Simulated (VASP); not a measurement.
Here is a VASP 6.6.1 calculation.

File INCAR:

```
SYSTEM = GaAs
PREC = Accurate ; ENCUT = 600
EDIFF = 1E-6 ; ISMEAR = -1
SIGMA = 0.02 ; LREAL = .FALSE.
LASPH = .TRUE. ; NELM = 120
ALGO = Normal ; ISIF = 2
LWAVE = .FALSE. ; LCHARG = .TRUE.
GGA = PE ; LELF = .TRUE.
LVHAR = .TRUE. ; NBANDS = 21
GGA_COMPAT = .FALSE.
```

Contents of KPOINTS:

```
Automatic mesh
0
G
  8 8 8
  0 0 0
```

POSCAR

```
GaAs
1.0
    0.0566617019      2.8330850941      2.8330850941
    2.8330850941      0.0566617019      2.8330850941
    2.8897467960      2.8897467960      0.0000000000
Ga As
1 1
Direct
    0.0026018225      0.0026018225     -0.0026018225
    0.2473981775      0.2473981775      0.2526018225
```

Potentials or basis: VASP PAW PBE potentials, release 64 (Ga_d, As_d).

The run is started by

```sh
$ cat potpaw_PBE.64/Ga_d/POTCAR potpaw_PBE.64/As_d/POTCAR > POTCAR
$ mpirun -np 1 vasp_std > vasp.out
```

Estimate the pressure.

2.8 GPa.

Predict the largest force.

0.029 eV/Å.

Estimate the band gap on the k mesh.

0.29 eV, direct.

Stress tensor (GPa, compression positive):
```
 2.80 -2.27  0.00
-2.27  2.80  0.00
 0.00  0.00  2.70
```

Caveat: the cell differs from its parent crystal (shear xy strain +4.0%). A k mesh can miss the band edges.

Time and hardware: the PBE single point behind this (2 atoms in its input) took 39 s on one MPI rank of Intel Xeon 6975P-C (Granite Rapids). The host was shared with other jobs.
